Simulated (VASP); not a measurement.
# C: single point with PBEsol

C:

```
C
1.0
     0.00000    2.15614    3.25811
     1.24482    0.00000    3.25811
     1.24482    2.15614    0.00000
C
2
Cartesian
  1.2448 0.7187 3.2581
  1.2448 3.5936 3.2581
```

```yaml
Program: VASP 6.6.1
Task: single point
Functional: PBEsol
Potentials_or_basis: VASP PAW PBE potentials, release 64 (C)
Cutoff: 600 eV
k_mesh: 14 × 14 × 14
Occupations: gaussian, width 0.05 eV
Spin: collinear spin
Starting_moments: "[0.2, 0.2] μB"
Dipole_correction: no
Further_INCAR_settings: ALGO = Normal; EDIFF = 1e-06; NBANDS = 15
```

* Pressure: -9.2 GPa
* Largest force: 0.041 eV/Å
* Net moment: 0.00 μB per cell
* Valence electrons inside the program's atomic spheres: C 2.60

Forces on the atoms (eV/Å):
```
C    0.000  0.041  0.000
C    0.000 -0.041  0.000
```

Stress tensor (GPa, compression positive):
```
-15.13   0.00   0.00
  0.00 -15.18   0.00
  0.00   0.00   2.75
```

Run time: 5.6 min on 1 thread of Oxide Virtual Turin-like Processor, on a shared host, peak memory 0.26 GiB.

Caveat: the stress differs along the axes, from -15 to 3 GPa; this functional lacks dispersion, which binds layers or chains, so the pressure and a relaxed spacing across them are unreliable; the PAW data sets were made with another functional, which shifts forces and pressure a little.
